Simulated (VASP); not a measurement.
Input of a VASP 6.6.1 run:

INCAR

```
SYSTEM = RbPd
PREC = Accurate
ENCUT = 500
EDIFF = 1E-7
ISMEAR = 0
SIGMA = 0.1
LREAL = .False.
LASPH = .True.
NELM = 120
ALGO = Normal
ISIF = 3
LWAVE = .False.
LCHARG = .False.
GGA = PE
IBRION = 2
NSW = 90
EDIFFG = -0.04
GGA_COMPAT = .False.
NELMIN = 4
```

The input KPOINTS:

```
regular mesh
0
Gamma
  4 4 4
  0 0 0
```

Contents of POSCAR:

```
RbPd
1.0
    4.9389979650      0.0000000000      0.0000000000
    0.0000000000      4.3184234887      0.0000000000
   -0.6295594266      0.0000000000      6.7525571045
Rb Pd
2 2
Direct
    0.0416814520      0.2500000000      0.7613222156
    0.9583185480      0.7500000000      0.2386777844
    0.4855723106      0.2500000000      0.4032143450
    0.5144276894      0.7500000000      0.5967856550
```

Potentials or basis: VASP PAW PBE potentials, release 64 (Rb_sv, Pd).

Launch:

```sh
$ cat potpaw_PBE.64/Rb_sv/POTCAR potpaw_PBE.64/Pd/POTCAR > POTCAR
$ mpirun -np 1 vasp_std > vasp.out
```

**Question.** Estimate the relaxed cell.

**Answer.** a = 5.264 Å, b = 4.744 Å, c = 6.330 Å, α = 90.00°, β = 115.46°, γ = 90.00°.

**Question.** What does it give for the band gap on the k mesh?

**Answer.** Zero (bands 19 and 20 overlap by 0.51 eV).

Final structure:
```
Rb Pd
1.0
     5.20741    0.00000   -0.76701
     0.00000    4.74429    0.00000
    -1.85951    0.00000    6.05101
Rb Pd
2 2
Cartesian
  -0.6840 1.1861 4.6629
  4.0319 3.5582 0.6211
  1.5914 1.1861 2.1528
  1.7565 3.5582 3.1311
```

Caveat: the k points lie up to 0.33 Å⁻¹ apart in the final cell, too coarse for converged energies and pressures of a metal.

Cost: the PBE cell relaxation behind this (4 atoms in its input) took 16 min of wall time on one MPI rank of Intel Xeon 6975P-C (Granite Rapids). The host was shared with other jobs.
